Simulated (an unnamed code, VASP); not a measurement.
# One calculation of HfO2, two programs

```xyz
3
Lattice="0.0000 2.6606 2.6606 2.6606 0.0000 2.6606 2.6606 2.6606 0.0000" Properties=species:S:1:pos:R:3 pbc="T T T"
Hf    0.0000    0.0000    0.0000
O     3.9910    3.9910    3.9910
O     2.6606    2.6606    2.6606
```

Alike in both runs: task relaxation of cell and atoms; functional PBE; k mesh 6 × 6 × 6; occupations gaussian, width 0.1 eV; no spin polarisation.

|  | VASP | unnamed code |
| --- | --- | --- |
| version | VASP 6.6.1 | unnamed code |
| potentials or method | VASP PAW PBE potentials, release 64 (Hf_pv, O), cutoff 600 eV | scalar-relativistic, plane waves, PAW |
| valence electrons in the cell | 22 | 38 |

```tsv
	VASP	unnamed code	unnamed code less VASP
gap on the k mesh at the Fermi level, each at its own relaxed structure (eV)	2.31	2.30	-0.013
relaxed volume (Å³/atom)	10.60	10.74	+0.135
relaxed cell length with the largest relative difference (Å)	3.556	3.571	+0.0151
```

VASP's potentials hold 22 valence electrons a cell and the unnamed code's 38, so a difference there can come from the potentials and not from the codes.

Spin-orbit coupling is off throughout. Noted on VASP's run: the volume moved by over 15 %.

Time and hardware:

|  | VASP | unnamed code |
| --- | --- | --- |
| wall time | not given | 38 s |
| run on | 1 core | 1 thread |
| processor | AMD EPYC 7R13 (Zen 3) | Intel Xeon at 2.5 GHz (Skylake/Cascade Lake) |
| launch command | `mpirun -np 1 vasp_std > vasp.out` | `dft run input.yaml --threads 1 --pin off --max-ram 2560MiB --backend cpu --events-out ev --progress --plain --runs-dir out` |

Each run was timed once on a host shared with other jobs, which can slow it. The unnamed code's time covers its whole relaxation, of 6 steps. The unnamed code was a development build.
